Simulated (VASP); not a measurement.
# WC (P-6m2) in VASP: further runs, part 2 of 2

VASP 6.6.1. Earlier steps stand in the parts before.

## Step 3: Elastic constants, LDA

This run uses another cell than the first one, of 9.74 Å³/atom.

Input file INCAR:

```
  PREC = Accurate
  ENCUT = 600
  EDIFF = 1E-8
  ISMEAR = -1
  SIGMA = 0.15
  LREAL = F
  LASPH = T
  NELM = 100
  ALGO = Normal
  ISIF = 3
  LWAVE = F
  LCHARG = T
  NBANDS = 16
  IBRION = 6
  NFREE = 2
  POTIM = 0.015
  NSW = 1
```

Input file KPOINTS:

```
regular mesh
0
Gamma
  18 18 14
```

Input file POSCAR:

```
WC
1.0
    2.8436880656      0.0000000000      0.0000000000
   -1.4218440328      2.4627061053      0.0000000000
    0.0000000000      0.0000000000      2.7810501735
W C
1 1
Direct
    0.0000000000      0.0000000000      0.0000000000
    0.6666666667      0.3333333333      0.5000000000
```

Potentials or basis: VASP PAW LDA potentials, release 64 (W_sv, C).

On the command line:

```bash
$ cat potpaw_LDA.64/W_sv/POTCAR potpaw_LDA.64/C/POTCAR > POTCAR
$ mpirun -np 1 vasp_std > vasp.out
```

OUTCAR:

```text
PREC = Accurate
   ENCUT = 600
   EDIFF = 1E-8
   ISMEAR = -1
   LREAL = F
   LASPH = T
   NELM = 100
   ISIF = 3
   IBRION = 6
   NFREE = 2
   POTIM = 0.015
   NSW = 1

 ion  position               nearest neighbor table
   1  0.000  0.000  0.000-   2 2.15   2 2.15   2 2.15   2 2.15   2 2.15   2 2.15
   2  0.667  0.333  0.500-   1 2.15   1 2.15   1 2.15   1 2.15   1 2.15   1 2.15

  LATTYP: Found a hexagonal cell.
 ALAT       =     2.8436880656
 C/A-ratio  =     0.9779730088

  Lattice vectors:

 A1 = (   2.8436880656,   0.0000000000,   0.0000000000)
 A2 = (  -1.4218440328,   2.4627061053,   0.0000000000)
 A3 = (   0.0000000000,   0.0000000000,   2.7810501735)

Analysis of symmetry for initial positions (statically):
=====================================================================
 Subroutine PRICEL returns:
 Original cell was already a primitive cell.

 Routine SETGRP: Setting up the symmetry group for a
 hexagonal supercell.

 Subroutine GETGRP returns: Found 12 space group operations
 (whereof 12 operations were pure point group operations)
 out of a pool of 24 trial point group operations.

The static configuration has the point symmetry D_3h.

Analysis of symmetry for dynamics (positions and initial velocities):
=====================================================================
 Subroutine PRICEL returns:
 Original cell was already a primitive cell.

 Routine SETGRP: Setting up the symmetry group for a
 hexagonal supercell.

[... 818 lines left out ...]
  external PRESSURE =     211.1609109 kB  Pullay stress =       0.0000000 kB
[... 17 lines left out ...]
  FREE ENERGIE OF THE ION-ELECTRON SYSTEM (eV)
  ---------------------------------------------------
  free  energy   TOTEN  =       -24.6526657644 eV

  energy  without entropy=      -24.6300013799  energy(sigma->0) =      -24.64133357

 INTERNAL STRAIN TENSORS FROM STRAINED CELLS
 ============================================

 INTERNAL STRAIN TENSOR FOR ION    1 for displacements in x,y,z  (eV/Angst):
          X           Y           Z          XY          YZ          ZX
  --------------------------------------------------------------------------------
  x    -0.00000     0.00000    -0.00000     7.85735    -0.00000    -0.00000
  y     7.86578    -7.86993     0.00000    -0.00013    -0.00031     0.00022
  z     0.00000     0.00000     0.00000     0.00000     0.00582     0.00000

 INTERNAL STRAIN TENSORS FROM DISPLACED ATOMS
 ============================================

 INTERNAL STRAIN TENSOR FOR ION    1 for displacements in x,y,z  (eV/Angst):
          X           Y           Z          XY          YZ          ZX
  --------------------------------------------------------------------------------
  x    -0.00000     0.00000     0.00000     7.84904     0.00000     0.00000
  y     7.84904    -7.84904     0.00000     0.00000     0.00000     0.00000
  z     0.00000     0.00000     0.00000     0.00000     0.00000     0.00000

 INTERNAL STRAIN TENSOR FOR ION    2 for displacements in x,y,z  (eV/Angst):
          X           Y           Z          XY          YZ          ZX
  --------------------------------------------------------------------------------
  x     0.00000     0.00000     0.00000    -7.85187     0.00000     0.00000
  y    -7.85187     7.85187     0.00000     0.00000     0.00000     0.00000
  z     0.00000     0.00000     0.00000     0.00000     0.00000     0.00000

 Eigenvectors and eigenvalues of the dynamical matrix
 ----------------------------------------------------

   1 f  =   20.197056 THz   126.901848 2PiTHz  673.701285 cm-1    83.528276 meV
             X         Y         Z           dx          dy          dz
      0.000000  0.000000  0.000000    -0.000000    0.247635    0.000000
      1.421844  0.820902  1.390525     0.000000   -0.968853   -0.000000
[... 21 lines left out ...]
   6 f/i=    0.000147 THz     0.000924 2PiTHz    0.004908 cm-1     0.000608 meV
             X         Y         Z           dx          dy          dz
      0.000000  0.000000  0.000000    -0.000000    0.000000    0.968855
      1.421844  0.820902  1.390525    -0.000000    0.000000    0.247630

--------------------------------------------------------------------------------------------------------

 ELASTIC MODULI CONTR FROM IONIC RELAXATION (kBar)
 Direction    XX          YY          ZZ          XY          YZ          ZX
 --------------------------------------------------------------------------------
 XX        -269.4205    269.4205      0.0000     -0.0000      0.0000      0.0000
 YY         269.4205   -269.4205      0.0000      0.0000      0.0000      0.0000
 ZZ           0.0000      0.0000      0.0000      0.0000      0.0000      0.0000
 XY          -0.0000      0.0000      0.0000   -269.4205      0.0000      0.0000
 YZ           0.0000      0.0000      0.0000      0.0000      0.0000      0.0000
 ZX           0.0000      0.0000      0.0000      0.0000      0.0000      0.0000
 --------------------------------------------------------------------------------

 TOTAL ELASTIC MODULI (kBar)
 Direction    XX          YY          ZZ          XY          YZ          ZX
 --------------------------------------------------------------------------------
 XX        8527.2551   3056.6458   2374.2499     -0.0000      0.0000      0.0000
 YY        3056.6458   8527.2551   2374.2499      0.0000      0.0000      0.0000
 ZZ        2374.2499   2374.2499  11377.6136      0.0000     -0.0000     -0.0000
 XY          -0.0000      0.0000      0.0000   2735.3046      0.0000      0.0000
 YZ          -0.0000      0.0000     -0.0000     -0.0000   3712.8403      0.0000
 ZX           0.0000      0.0000      0.0000      0.0000      0.0000   3712.8402
 --------------------------------------------------------------------------------
```

OSZICAR:

```text
N       E                     dE             d eps       ncg     rms          rms(c)
DAV:   1     0.116811483855E+03    0.11681E+03   -0.10248E+04  9496   0.139E+03
DAV:   2    -0.242554047966E+02   -0.14107E+03   -0.13632E+03 11040   0.362E+02
DAV:   3    -0.277299368028E+02   -0.34745E+01   -0.34613E+01 10688   0.529E+01
DAV:   4    -0.277480895761E+02   -0.18153E-01   -0.18152E-01 11984   0.432E+00
[... 229 lines left out ...]
DAV:   4    -0.246526667509E+02   -0.48676E-05   -0.13989E-04 16568   0.113E-01    0.143E-02
DAV:   5    -0.246526658376E+02    0.91335E-06   -0.29853E-06 18248   0.240E-02    0.365E-03
DAV:   6    -0.246526657771E+02    0.60460E-07   -0.20484E-07 16144   0.680E-03    0.138E-03
DAV:   7    -0.246526657646E+02    0.12506E-07   -0.25070E-08 16072   0.210E-03    0.128E-04
DAV:   8    -0.246526657644E+02    0.19463E-09   -0.30828E-09  7864   0.558E-04
  21 F= -.24652666E+02 E0= -.24641334E+02  d E =-.226644E-01
```

stdout:

```text
POSCAR found type information on POSCAR W C
 POSCAR found :  2 types and       2 ions
 scaLAPACK will be used
 LDA part: xc-table for (Slater(with rela. corr.)+CA(PZ))
 , standard interpolation
 POSCAR, INCAR and KPOINTS ok, starting setup
 FFT: planning ... GRIDC
 FFT: planning ... GRID_SOFT
 FFT: planning ... GRID
 WAVECAR not read
 entering main loop
 Found     4 degrees of freedom:
 Adding 6 more for cell shape distortion
 Finite differences POTIM= 0.01500 DOF=  10
 bond charge predicted
 Finite differences progress:
 bond charge predicted
 Finite differences progress:
 bond charge predicted
 Finite differences progress:
 bond charge predicted
 Finite differences progress:
 bond charge predicted
 Finite differences progress:
 bond charge predicted
 Finite differences progress:
 bond charge predicted
 Finite differences progress:
 bond charge predicted
 Finite differences progress:
 bond charge predicted
 Finite differences progress:
 bond charge predicted
 Finite differences progress:
 bond charge predicted
 Finite differences progress:
 bond charge predicted
 Finite differences progress:
 bond charge predicted
 Finite differences progress:
 bond charge predicted
 Finite differences progress:
 bond charge predicted
 Finite differences progress:
 bond charge predicted
 Finite differences progress:
 bond charge predicted
 Finite differences progress:
 bond charge predicted
 Finite differences progress:
 bond charge predicted
 Finite differences progress:
 bond charge predicted
 Finite differences progress:
```

Wall time 1.9 h (1 thread of Oxide Virtual Turin-like, shared host); peak memory 0.83 GiB.

What came out:

| Quantity | Value |
| --- | --- |
| Voigt bulk modulus | 510 GPa |
| Highest phonon frequency at Γ | 674 cm⁻¹ |

Phonon frequencies in cm⁻¹ (negative: imaginary):
| q point | frequencies |
| --- | --- |
| (0.000, 0.000, 0.000) | 0 0 0 658 674 674 |

Elastic tensor in Voigt notation (GPa, in the Cartesian axes of the cell as first typed):
```
 874  327  259    0    0    0
 327  874  259    0    0    0
 259  259 1159    0    0    0
   0    0    0  371    0    0
   0    0    0    0  371    0
   0    0    0    0    0  274
```

Clamped-ion elastic tensor (GPa):
```
 901  300  259    0    0    0
 300  901  259    0    0    0
 259  259 1159    0    0    0
   0    0    0  371    0    0
   0    0    0    0  371    0
   0    0    0    0    0  300
```

On the elastic constants: the pressures along x, y and z are 20.9, 20.9 and 21.4 GPa, from OUTCAR's first "in kB" line. By the convention of its IBRION = 6 tables, VASP leaves the pressure out of the nine constants of the upper-left block (C11, C12, …, C33). The slopes of stress against strain, which give the moduli and decide stability, include it. So each of those nine had the mean of the pressures along its two axes added, and the others, such as C44, are unchanged. For a stress that isn't hydrostatic this is approximate, and the constants may still be off by about 0.56 GPa. That makes C11 874 GPa in place of 853, and the Voigt bulk modulus 510 GPa in place of 489. The table in the OUTCAR excerpt is as VASP printed it.

Caveat: the cell is under stress, which shifts elastic constants; spin-orbit coupling is left out, which moves the levels of the heavy elements.
